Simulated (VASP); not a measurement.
**Au: single point with PBEsol**

Au:

```
Au
1.0
     3.04500    0.00000    0.00000
    -1.52250    2.63705    0.00000
     0.00000    0.00000    5.12400
Au
2
Direct
  0.33333 0.66667 0.75000
  0.66667 0.33333 0.25000
```

This cell differs from its parent crystal: strain +0.050 along x and y, +0.050 along z.

```
Program             : VASP 6.6.1
Task                : single point
Functional          : PBEsol
Potentials or basis : VASP PAW PBE potentials, release 64 (Au)
Cutoff              : 520 eV
k mesh              : 18 × 18 × 10
Occupations         : gaussian, width 0.15 eV
Spin                : no spin polarisation
```

```json
{"Pressure": "-18.8 GPa", "Band gap on the k mesh": "zero (bands 11 and 12 overlap by 5.66 eV)"}
```

Stress tensor (GPa, compression positive):
```
-19.09   0.00   0.00
  0.00 -19.09   0.00
  0.00   0.00 -18.08
```

Levels at points of the mesh, in eV from the Fermi level:
```tsv
k point	band 9	band 10	band 11	band 12	band 13	band 14
(0.00, 0.00, 0.00)	-2.91	-1.93	-1.93	-0.31	1.88	14.58
(0.50, 0.00, 0.00)	-1.71	-1.58	0.42	1.20	5.28	6.07
(0.00, 0.00, 0.50)	-2.27	-2.27	-2.27	-2.27	9.40	9.40
(0.50, 0.00, 0.50)	-1.63	-1.63	0.87	0.87	3.08	3.08
```

It took 110 s on 1 thread of AMD EPYC 7R13 Processor (Zen 3), with other jobs on the host, peak memory 0.22 GiB.

Caveat: the cell differs from its parent crystal (strain +0.050 along x and y, +0.050 along z); the cell stands under tension; the PAW data sets were made with another functional, which shifts forces and pressure a little; spin-orbit coupling is left out, which moves the levels of the heavy elements.
